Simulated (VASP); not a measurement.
# InO in VASP: notebook

InO is run at these levels: PBE-based global hybrid with 10 % exact exchange, PBE-based global hybrid with 15 % exact exchange; tasks: single point.

Program: VASP 6.6.1. These are calculated values, not measurements. Logs are shortened: lines on timing, memory, paths and dates and some standing lists are left out, and cuts for length are marked.

## 1. The cell of the first run

The cell holds a slab with vacuum, 4 atoms: a = 3.454 Å, b = 3.454 Å, c = 15.877 Å, α = 90.00°, β = 90.00°, γ = 120.00°.

## 2. Single point, PBE-based global hybrid with 10 % exact exchange

The input, POSCAR:

```
InO
1.0
    3.4536138013      0.0000000000      0.0000000000
   -1.7268069007      2.9909172868      0.0000000000
    0.0000000000      0.0000000000     15.8771000000
In O
2 2
Direct
    0.6666666667      0.3333333333      0.4099790000
    0.6666666667      0.3333333333      0.5900210000
    0.0000000000      0.0000000000      0.3601330000
    0.0000000000      0.0000000000      0.6398670000
```

The input, INCAR.step1:

```
  ALGO = Normal
  EDIFF = 1E-5
  ENCUT = 520
  GGA = PE
  GGA_COMPAT = F
  ISIF = 2
  ISMEAR = -1
  LASPH = T
  LREAL = F
  LWAVE = T
  NBANDS = 27
  NELM = 120
  PREC = Accurate
  SIGMA = 0.05
```

The input, INCAR.step2:

```
  AEXX = 0.1
  ALGO = Normal
  EDIFF = 1E-6
  ENCUT = 520
  GGA = PE
  GGA_COMPAT = F
  ISIF = 2
  ISMEAR = -1
  ISTART = 1
  LASPH = T
  LCHARG = T
  LELF = T
  LHFCALC = T
  LREAL = F
  LVHAR = T
  LWAVE = F
  NBANDS = 27
  NELM = 120
  PREC = Accurate
  PRECFOCK = Normal
  SIGMA = 0.05
```

The input, KPOINTS:

```
k-points
0
Gamma
  5 5 1
```

Potentials or basis: VASP PAW PBE potentials, release 64 (In_d, O).

Run with:

```console
cat potpaw_PBE.64/In_d/POTCAR potpaw_PBE.64/O/POTCAR > POTCAR
cp INCAR.step1 INCAR
mpirun -np 1 vasp_std > vasp.out
cp INCAR.step2 INCAR
mpirun -np 1 vasp_std > vasp.out
```

OUTCAR:

```text
AEXX = 0.1
   EDIFF = 1E-6
   ENCUT = 520
   GGA = PE
   ISIF = 2
   ISMEAR = -1
   ISTART = 1
   LASPH = T
   LHFCALC = T
   LREAL = F
   NELM = 120
   PREC = Accurate
   PRECFOCK = Normal

 ion  position               nearest neighbor table
   1  0.667  0.333  0.410-   3 2.15   3 2.15   3 2.15   2 2.86
   2  0.667  0.333  0.590-   4 2.15   4 2.15   4 2.15   1 2.86
   3  0.000  0.000  0.360-   1 2.15   1 2.15   1 2.15
   4  0.000  0.000  0.640-   2 2.15   2 2.15   2 2.15

  LATTYP: Found a hexagonal cell.
 ALAT       =     3.4536138013
 C/A-ratio  =     4.5972424577

  Lattice vectors:

 A1 = (   3.4536138013,   0.0000000000,   0.0000000000)
 A2 = (  -1.7268069007,   2.9909172868,   0.0000000000)
 A3 = (   0.0000000000,   0.0000000000,  15.8771000000)

Analysis of symmetry for initial positions (statically):
=====================================================================
 Subroutine PRICEL returns:
 Original cell was already a primitive cell.

 Routine SETGRP: Setting up the symmetry group for a
 hexagonal supercell.

 Subroutine GETGRP returns: Found 12 space group operations
 (whereof 12 operations were pure point group operations)
 out of a pool of 24 trial point group operations.

The static configuration has the point symmetry D_3h.

Analysis of symmetry for dynamics (positions and initial velocities):
=====================================================================
 Subroutine PRICEL returns:
 Original cell was already a primitive cell.

 Routine SETGRP: Setting up the symmetry group for a
 hexagonal supercell.

 Subroutine GETGRP returns: Found 12 space group operations
 (whereof 12 operations were pure point group operations)
 out of a pool of 24 trial point group operations.

The dynamic configuration has the point symmetry D_3h.

 Subroutine INISYM returns: Found 12 space group operations
 (whereof 12 operations are pure point group operations),
 and found     1 'primitive' translations

----------------------------------------------------------------------------------------

                                     Primitive cell

  volume of cell :     164.0021

  direct lattice vectors                    reciprocal lattice vectors
     3.453613801  0.000000000  0.000000000     0.289551773  0.167172794  0.000000000
    -1.726806901  2.990917287  0.000000000     0.000000000  0.334345588  0.000000000
     0.000000000  0.000000000 15.877100000     0.000000000  0.000000000  0.062983794

  length of vectors
     3.453613801  3.453613801 15.877100000     0.334345588  0.334345588  0.062983794

  position of ions in fractional coordinates (direct lattice)
     0.666666667  0.333333333  0.409979000
     0.666666667  0.333333333  0.590021000
     0.000000000  0.000000000  0.360133000
     0.000000000  0.000000000  0.639867000

  ion indices of the primitive-cell ions
   primitive index   ion index
                 1           1
                 2           2
                 3           3
                 4           4

----------------------------------------------------------------------------------------

 KPOINTS: k-points

Automatic generation of k-mesh.
 Grid dimensions read from file:
 generate k-points for:    5    5    1

 Generating k-lattice:

  Cartesian coordinates                     Fractional coordinates (reciprocal lattice)
     0.057910355  0.033434559  0.000000000     0.200000000  0.000000000  0.000000000
     0.000000000  0.066869118  0.000000000     0.000000000  0.200000000  0.000000000
     0.000000000  0.000000000  0.062983794     0.000000000  0.000000000  1.000000000

  Length of vectors
     0.066869118  0.066869118  0.062983794

  Shift w.r.t. Gamma in fractional coordinates (k-lattice)
     0.000000000  0.000000000  0.000000000

 Subroutine IBZKPT returns following result:
 ===========================================

 Found      5 irreducible k-points:

 Following reciprocal coordinates:
            Coordinates               Weight
  0.000000  0.000000  0.000000      1.000000
  0.200000  0.000000  0.000000      6.000000
  0.400000  0.000000  0.000000      6.000000
  0.200000  0.200000  0.000000      6.000000
  0.400000  0.200000  0.000000      6.000000
   k-points           NKPTS =      5   k-points in BZ     NKDIM =     25   number of bands    NBANDS=     27
   number of dos      NEDOS =    301   number of ions     NIONS =      4
   total plane-waves  NPLWV =  94080
   dimension x,y,z NGX =    28 NGY =   28 NGZ =  120
   dimension x,y,z NGXF=    56 NGYF=   56 NGZF=  240
   ions per type =               2   2
   NGX,Y,Z   is equivalent  to a cutoff of  13.48, 13.48, 12.56 a.u.
   NGXF,Y,Z  is equivalent  to a cutoff of  26.96, 26.96, 25.13 a.u.
 SYSTEM =  unknown system
   PREC   = accura    normal or accurate (medium, high low for compatibility)
   ISTART =      1    job   : 0-new  1-cont  2-samecut
   ICHARG =      0    charge: 1-file 2-atom 10-const
   ISPIN  =      1    spin polarized calculation?
   LNONCOLLINEAR =      F non collinear calculations
   LSORBIT =      F    spin-orbit coupling
   LASPH  =      T    aspherical Exc in radial PAW
   ENCUT  =  520.0 eV  38.22 Ry    6.18 a.u.   6.42  6.42 29.52*2*pi/ulx,y,z
   NELM   =    120;   NELMIN=  2; NELMDL=  0     # of ELM steps
   EDIFF  = 0.1E-05   stopping-criterion for ELM
   LREAL  =      F    real-space projection
   EDIFFG = 0.1E-04   stopping-criterion for IOM
   NSW    =      0    number of steps for IOM
   IBRION =     -1    ionic relax: 0-MD 1-quasi-New 2-CG
   NFREE  =      0    steps in history (QN), initial steepest desc. (CG)
   ISIF   =      2    stress and relaxation
   ISYM   =      3    0-nonsym 1-usesym 2-fastsym
   POTIM  = 0.5000    time-step for ionic-motion
   TEBEG  =    0.0;   TEEND  =   0.0 temperature during run
   PSTRESS=    0.0 pullay stress
   NELECT =      38.0000    total number of electrons
   NUPDOWN=      -1.0000    fix difference up-down
   EMIN   =  10.00;   EMAX   =-10.00  energy-range for DOS
   EFERMI =   0.00;   METHOD = LEGACY
   ISMEAR =    -1;   SIGMA  =   0.05  broadening in eV -4-tet -1-fermi 0-gaus
   EFERMI_NEDOS =   21; number of points for ismear=-14 and -15
   IALGO  =     38    algorithm
   IMIX   =      1    mixing-type and parameters
     AMIX     =   0.40;   BMIX     =  1.00
     AMIX_MAG =   1.60;   BMIX_MAG =  1.00
  volume/ion in A,a.u.               =      41.00       276.69
  Fermi-wavevector in a.u.,A,eV,Ry     =   1.005510  1.900138 13.756166  1.011050
  Thomas-Fermi vector in A             =   2.138194
   LORBIT       =      0    0 simple, 1 ext, 2 COOP (PROOUT), +10 PAW based schemes
   GGA     = PE    functional components
   LHFCALC =     T    Hartree Fock is set to
   PRECFOCK=normal    Normal, Fast or Accurate (Low or Medium for compatibility)
   ENCUT4O =  -1.0   cutoff for four orbital integrals eV
   NKREDX  =     1    reduce k-point grid by
   NKREDY  =     1    reduce k-point grid by
   NKREDZ  =     1    reduce k-point grid by
   AEXX    =    0.1000 exact exchange contribution
   HFSCREEN=    0.0000 screening length (either q_TF or 0.3 A-1)
   HFSCREENC=   0.0000 screening length for correlation (either q_TF or 0.3 A-1)
   ENCUTFOCK=  -1.0 apply spherical cutoff to Coloumb kernel
   IVDW    =     0    specifies the selected vdW correction
   LEPSILON=     F    determine dielectric tensor
   LRPA    =     F    only Hartree local field effects (RPA)
 non-spin polarized calculation
  energy-cutoff  :      520.00
  volume of cell :      164.00
 maximum number of plane-waves:      4465
 NGX is ok and might be reduce to    28

 number of electron      37.9999988 magnetization

 Free energy of the ion-electron system (eV)
  ---------------------------------------------------
  ext. energy  EPLUGINS =         0.00000000
  ---------------------------------------------------
  free energy    TOTEN  =       -22.02140108 eV

  energy without entropy =      -22.02139238  energy(sigma->0) =      -22.02139673

 E-fermi :  -1.5369     XC(G=0):  -4.3921

 val. band max:       -2.0922344890   @ k =   0.4000   0.2000   0.0000
 cond. band min:      -1.0745144237   @ k =   0.0000   0.0000   0.0000
 fundamental gap:      1.0177200653
 Fermi energy:        -1.5368550934

 k-point     1 :       0.0000    0.0000    0.0000
  band No.  band energies     occupation
      1     -20.4908      2.00000
      2     -20.4707      2.00000
      3     -16.2300      2.00000
      4     -16.2300      2.00000
      5     -16.1850      2.00000
      6     -16.1850      2.00000
      7     -16.1643      2.00000
      8     -15.9668      2.00000
      9     -15.9668      2.00000
     10     -15.7980      2.00000
     11     -15.7980      2.00000
     12     -15.6718      2.00000
     13      -8.0247      2.00000
     14      -5.1072      2.00000
     15      -3.8943      2.00000
     16      -3.8943      2.00000
     17      -3.8583      2.00000
     18      -3.8583      2.00000
     19      -2.8365      2.00000
     20      -1.0745      0.00019
     21       1.9217      0.00000
     22       4.7592      0.00000
     23       4.8269      0.00000
     24       6.7683      0.00000
     25       6.8065      0.00000
     26       8.1579      0.00000
     27       8.1579      0.00000

 k-point     2 :       0.2000    0.0000    0.0000
  band No.  band energies     occupation
      1     -20.4420      2.00000
      2     -20.4269      2.00000
      3     -16.2692      2.00000
      4     -16.1513      2.00000
      5     -16.0898      2.00000
      6     -16.0735      2.00000
      7     -16.0354      2.00000
      8     -15.9554      2.00000
      9     -15.8926      2.00000
     10     -15.8398      2.00000
     11     -15.8040      2.00000
     12     -15.5363      2.00000
     13      -7.6685      2.00000
     14      -5.7101      2.00000
     15      -4.9260      2.00000
     16      -4.4513      2.00000
     17      -4.2159      2.00000
     18      -4.1567      2.00000
     19      -2.4886      2.00000
     20       0.3458      0.00000
     21       2.9207      0.00000
     22       4.9957      0.00000
     23       5.2643      0.00000
     24       5.4426      0.00000
     25       7.1362      0.00000
     26       7.3659      0.00000
     27       7.6264      0.00000

 k-point     3 :       0.4000    0.0000    0.0000
  band No.  band energies     occupation
      1     -20.3852      2.00000
      2     -20.3750      2.00000
      3     -16.2346      2.00000
      4     -16.0997      2.00000
      5     -16.0784      2.00000
      6     -15.9959      2.00000
      7     -15.9588      2.00000
      8     -15.8522      2.00000
      9     -15.7828      2.00000
     10     -15.7058      2.00000
     11     -15.4921      2.00000
     12     -15.3110      2.00000
     13      -7.8009      2.00000
     14      -7.1506      2.00000
     15      -5.0556      2.00000
     16      -4.7289      2.00000
     17      -4.6297      2.00000
     18      -4.2768      2.00000
     19      -2.2637      2.00000
     20       1.3503      0.00000
     21       2.3296      0.00000
     22       4.6715      0.00000
     23       5.2801      0.00000
     24       6.8461      0.00000
     25       7.0702      0.00000
     26       7.2308      0.00000
     27       8.0861      0.00000

 k-point     4 :       0.2000    0.2000    0.0000
  band No.  band energies     occupation
      1     -20.3928      2.00000
      2     -20.3823      2.00000
      3     -16.2345      2.00000
      4     -16.1355      2.00000
      5     -16.0542      2.00000
      6     -16.0200      2.00000
      7     -15.9480      2.00000
      8     -15.9217      2.00000
      9     -15.8425      2.00000
     10     -15.7336      2.00000
     11     -15.5322      2.00000
     12     -15.3372      2.00000
     13      -7.5496      2.00000
     14      -6.6763      2.00000
     15      -5.2198      2.00000
     16      -4.9422      2.00000
     17      -4.9031      2.00000
     18      -4.2607      2.00000
     19      -2.2550      2.00000
     20       1.9978      0.00000
     21       2.8183      0.00000
     22       4.3820      0.00000
     23       5.3700      0.00000
     24       5.9552      0.00000
     25       6.1125      0.00000
     26       6.8035      0.00000
     27       8.3720      0.00000

 k-point     5 :       0.4000    0.2000    0.0000
  band No.  band energies     occupation
      1     -20.3703      2.00000
      2     -20.3616      2.00000
      3     -16.1972      2.00000
      4     -16.1625      2.00000
      5     -16.0575      2.00000
      6     -15.9762      2.00000
      7     -15.9425      2.00000
      8     -15.8964      2.00000
      9     -15.8185      2.00000
     10     -15.6739      2.00000
     11     -15.2344      2.00000
     12     -15.1297      2.00000
     13      -7.7335      2.00000
     14      -7.1946      2.00000
     15      -5.7791      2.00000
     16      -5.4991      2.00000
     17      -4.4828      2.00000
     18      -4.1171      2.00000
     19      -2.0922      1.99997
     20       1.4968      0.00000
     21       3.4837      0.00000
     22       4.1070      0.00000
     23       4.7640      0.00000
     24       5.9628      0.00000
     25       7.4969      0.00000
     26       8.1678      0.00000
     27       8.4347      0.00000

------------------------ aborting loop because EDIFF is reached ----------------------------------------

  FORCE on cell =-STRESS in cart. coord.  units (eV):
  Direction    XX          YY          ZZ          XY          YZ          ZX
  --------------------------------------------------------------------------------------
  -------------------------------------------------------------------------------------
  Total       -1.0253416     -1.0253416     -0.7258774      0.0000000      0.0000000     -0.0000000
  in kB      -10.0168185    -10.0168185     -7.0912777      0.0000000      0.0000000     -0.0000000
  external PRESSURE =      -9.0416382 kB  Pullay stress =       0.0000000 kB

 VOLUME and BASIS-vectors are now :
 -----------------------------------------------------------------------------
  energy-cutoff  :      520.00
  volume of cell :      164.00
      direct lattice vectors                 reciprocal lattice vectors
     3.453613801  0.000000000  0.000000000     0.289551773  0.167172794  0.000000000
    -1.726806901  2.990917287  0.000000000     0.000000000  0.334345588  0.000000000
     0.000000000  0.000000000 15.877100000     0.000000000  0.000000000  0.062983794

 POSITION                                       TOTAL-FORCE (eV/Angst)
 -----------------------------------------------------------------------------------
      1.72681      0.99697      6.50928        -0.000000     -0.000000     -0.152100
      1.72681      0.99697      9.36782         0.000000      0.000000      0.152100
      0.00000      0.00000      5.71787        -0.000000      0.000000      0.229460
      0.00000      0.00000     10.15923         0.000000      0.000000     -0.229460
 -----------------------------------------------------------------------------------
    total drift:                               -0.000002      0.000006      0.000003

  FREE ENERGIE OF THE ION-ELECTRON SYSTEM (eV)
  ---------------------------------------------------
  free  energy   TOTEN  =       -22.0214010824 eV

  energy  without entropy=      -22.0213923755  energy(sigma->0) =      -22.02139673
```

Wall time 14 min (1 thread of Oxide Virtual Turin-like, shared host); peak memory 0.3 GiB.

Results:

| Item | Value |
| --- | --- |
| Free energy | -22.0214 eV |
| Largest force | 0.229 eV/Å |
| Band gap on the k mesh | 1.02 eV (least direct gap 1.76 eV) |

Forces on the atoms (eV/Å):
```
In   0.000  0.000 -0.152
In   0.000  0.000  0.152
O    0.000  0.000  0.229
O    0.000  0.000 -0.229
```

Caveat: the k points lie up to 0.42 Å⁻¹ apart; there is no dipole correction, which matters where the two faces differ; the PAW data sets were made with another functional, which shifts forces and pressure a little; spin-orbit coupling is left out, which moves the levels of the heavy elements.

(Continued in part 2 of 2.)
